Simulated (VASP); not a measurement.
Crystal: LiH.

```
CELL_PARAMETERS angstrom
0.00000 2.14512 2.14512
2.14512 0.00000 2.14512
2.14512 2.14512 0.00000
ATOMIC_POSITIONS crystal
Li 0.00000 0.00000 0.00000
H 0.25000 0.25000 0.25000
```

Base run:

* Program: VASP 6.6.1
* Functional: PBEsol
* Potentials or basis: VASP PAW PBE potentials, release 64 (Li_sv, H)
* Cutoff: 750 eV
* k mesh: 8 × 8 × 8, shifted
* Occupations: gaussian, width 0.01 eV
* Spin: no spin polarisation

Its results: band gap on the k mesh 4.13 eV (least direct gap 5.13 eV); pressure -0.7 GPa.

Task: The run is repeated on the same cell with these changes: k mesh from 8 × 8 × 8, shifted to 8 × 8 × 8, through Γ. What comes out?

Result: Band gap on the k mesh 3.97 eV (least direct gap 5.09 eV); pressure -0.7 GPa.

Caveats: the structure was generated, so it needn't be the stable form of LiH; the PAW data sets were made with another functional, which shifts forces and pressure a little; a shifted mesh leaves out Γ, where band edges can lie (at least some runs).

A k mesh can miss the band edges.

Of two timed runs behind this (PBEsol single point; inputs of 2 atoms), the shorter took 49 s of wall time and the longer 2.8 min, on one MPI rank of Intel Xeon Platinum 8259CL (Skylake/Cascade Lake). Launch command: `mpirun -np 1 vasp_std > vasp.out`. The hosts were shared with other jobs, which can slow a run.
